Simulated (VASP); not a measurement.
Crystal: Mn3AgC.

```
Ag C Mn
1.0
     3.95510    0.00000    0.00000
     0.00000    3.95510    0.00000
     0.00000    0.00000    3.95510
Ag C Mn
1 1 3
Direct
  0.00000 0.00000 0.00000
  0.50000 0.50000 0.50000
  0.50000 0.50000 0.00000
  0.50000 0.00000 0.50000
  0.00000 0.50000 0.50000
```

Base run:

```yaml
Program: VASP 6.6.1
Functional: PBE
Potentials_or_basis: VASP PAW PBE potentials, release 64 (Ag, C, Mn_pv)
Cutoff: 520 eV
k_mesh: 10 × 10 × 10
Occupations: gaussian, width 0.1 eV
Spin: collinear spin
Starting_moments: "[0.01, -0.06, 0.66, 0.66, 0.66] μB"
Fixed_moment: 1.88 μB
```

Its results: pressure -15.5 GPa; site moments Ag -0.00; C -0.05; Mn +0.66 μB.

Question: The run is repeated on the same cell with these changes: fixed moment from 1.88 μB to 3.75 μB; moments at the start from [0.01, -0.06, 0.66, 0.66, 0.66] to [0.06, -0.12, 1.27, 1.27, 1.27]. What comes out?

Answer: Pressure -13.3 GPa; site moments Ag +0.03; C -0.10; Mn +1.29 μB.

Caveats: the cell stands under tension; the total moment is fixed, so each spin has its own Fermi level and the state may be an excited one.

Timing: of two timed runs behind this (PBE single point; inputs of 5 atoms), the shorter took 4.2 min of wall time and the longer 4.3 min, on one MPI rank of AMD EPYC 7R13. Launch command: `mpirun -np 1 vasp_std > vasp.out`. The hosts were shared with other jobs.
